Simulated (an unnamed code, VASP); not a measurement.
## Si: VASP beside the unnamed code

```xyz
17
Lattice="0.0000 5.4300 5.4300 5.4300 0.0000 5.4300 5.4300 5.4300 0.0000" Properties=species:S:1:pos:R:3 pbc="T T T"
Si    0.0048   -0.0048   -0.0048
Si    1.3245    1.3580    1.3562
Si    2.6908    2.7387   -0.0241
Si    4.0726    4.1058    1.3582
Si    2.6958   -0.0193    2.7341
Si    4.0740    1.3586    4.1056
Si    5.4562    2.7410    2.7414
Si    6.7912    4.0789    4.0720
Si    0.0038    2.7189    2.7188
Si    1.3568    4.0713    4.0726
Si    2.7096    5.4246    2.7205
Si    4.0715    6.7872    4.0394
Si    2.7107    2.7194    5.4257
Si    4.0728    4.0396    6.7868
Si    5.4519    5.4077    5.4079
Si    6.8207    6.7878    6.7887
Si    4.0765    6.7945    6.7871
```

Alike in both runs: functional PBEsol; k mesh 2 × 2 × 2; occupations gaussian, width 0.02 eV; no spin polarisation.

The unnamed code relaxed the structure, and its values are those at the end. VASP's run is a single point on that final structure, the one shown.

|  | VASP | unnamed code |
| --- | --- | --- |
| version | VASP 6.6.1 | unnamed code |
| potentials or method | VASP PAW PBE potentials, release 64 (Si) | scalar-relativistic, plane waves, PAW |
| plane-wave cutoff (eV) | 520 | 420 |
| valence electrons in the cell | 68 | 68 |

```csv
,VASP,unnamed code,unnamed code less VASP
rms of the force components (eV/Å),0.007,0.007,-0.0004
```

VASP's potentials were made for PBE, not for PBEsol, and the unnamed code warns of the same on its side.

The k mesh is coarse, so the values compare programs but aren't converged.

Time and hardware:

- unnamed code: 20 s of wall time on 1 thread of an Arm Neoverse V2, started by `dft run input.yaml --threads 1 --pin off --max-ram 3072MiB --backend cpu --events-out ev --progress --plain --runs-dir out`.

Each run was timed once on a shared host, so it is rough. The unnamed code's time covers its whole relaxation, of 4 steps. The unnamed code was a development build. These times show the scale of the cost.
